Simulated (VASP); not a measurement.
Input of a VASP 6.6.1 run:

File POSCAR:

```
AgBr3
1.0
    3.7233160000      0.0000000000      0.0000000000
   -1.8616580000      3.2244880000      0.0000000000
    0.0000000000      0.0000000000      9.1181070000
Br Ag
3 1
Direct
    0.0000000000      0.0000000000      0.0000000000
    0.3333300000      0.6666700000      0.3333300000
    0.6666700000      0.3333300000      0.6666700000
    0.0000000000      0.0000000000      0.5000000000
```

The input INCAR.step1:

```
SYSTEM = AgBr3
ALGO = Normal
EDIFF = 1E-5
ENCUT = 550
GGA = PE
GGA_COMPAT = .False.
ISMEAR = -1
ISYM = -1
LASPH = .True.
LCHARG = .False.
LREAL = .False.
LWAVE = .True.
NBANDS = 24
NELM = 120
PREC = Accurate
SIGMA = 0.1
```

Contents of INCAR.step2:

```
SYSTEM = AgBr3
ALGO = Normal
EDIFF = 1E-6
ENCUT = 550
GGA_COMPAT = .False.
ISIF = 2
ISMEAR = -1
ISTART = 1
ISYM = -1
LASPH = .True.
LCHARG = .True.
LELF = .True.
LMIXTAU = .True.
LREAL = .False.
LVHAR = .True.
LWAVE = .False.
METAGGA = R2SCAN
NBANDS = 24
NELM = 120
PREC = Accurate
SIGMA = 0.1
```

The input KPOINTS:

```
explicit points
36
Reciprocal
  0.08333333   0.08333333   0.25000000 2
  0.08333333   0.08333333   0.75000000 2
  0.08333333   0.25000000   0.25000000 2
  0.08333333   0.25000000   0.75000000 2
  0.08333333   0.41666667   0.25000000 2
  0.08333333   0.41666667   0.75000000 2
  0.08333333   0.58333333   0.25000000 2
  0.08333333   0.58333333   0.75000000 2
  0.08333333   0.75000000   0.25000000 2
  0.08333333   0.75000000   0.75000000 2
  0.08333333   0.91666667   0.25000000 2
  0.08333333   0.91666667   0.75000000 2
  0.25000000   0.08333333   0.25000000 2
  0.25000000   0.08333333   0.75000000 2
  0.25000000   0.25000000   0.25000000 2
  0.25000000   0.25000000   0.75000000 2
  0.25000000   0.41666667   0.25000000 2
  0.25000000   0.41666667   0.75000000 2
  0.25000000   0.58333333   0.25000000 2
  0.25000000   0.58333333   0.75000000 2
  0.25000000   0.75000000   0.25000000 2
  0.25000000   0.75000000   0.75000000 2
  0.25000000   0.91666667   0.25000000 2
  0.25000000   0.91666667   0.75000000 2
  0.41666667   0.08333333   0.25000000 2
  0.41666667   0.08333333   0.75000000 2
  0.41666667   0.25000000   0.25000000 2
  0.41666667   0.25000000   0.75000000 2
  0.41666667   0.41666667   0.25000000 2
  0.41666667   0.41666667   0.75000000 2
  0.41666667   0.58333333   0.25000000 2
  0.41666667   0.58333333   0.75000000 2
  0.41666667   0.75000000   0.25000000 2
  0.41666667   0.75000000   0.75000000 2
  0.41666667   0.91666667   0.25000000 2
  0.41666667   0.91666667   0.75000000 2
```

Potentials or basis: VASP PAW PBE potentials, release 64 (Br, Ag).

Run with:

```console
$ cat potpaw_PBE.64/Br/POTCAR potpaw_PBE.64/Ag/POTCAR > POTCAR
$ cp INCAR.step1 INCAR
$ mpirun -np 1 vasp_std > vasp.out
$ cp INCAR.step2 INCAR
$ mpirun -np 1 vasp_std > vasp.out
```

(1) Predict the band gap on the k mesh.

(2) Estimate the largest force.

Answers

(1) zero (bands 16 and 17 overlap by 0.36 eV).

(2) 0.938 eV/Å.

Caveat: the PAW data sets were made with another functional, which shifts forces and pressure a little.

Timing: the r2SCAN single point behind this (4 atoms in its input) took 6 min on one MPI rank of Intel Xeon Platinum 8259CL (Skylake/Cascade Lake). The host was shared, so the time is rough.
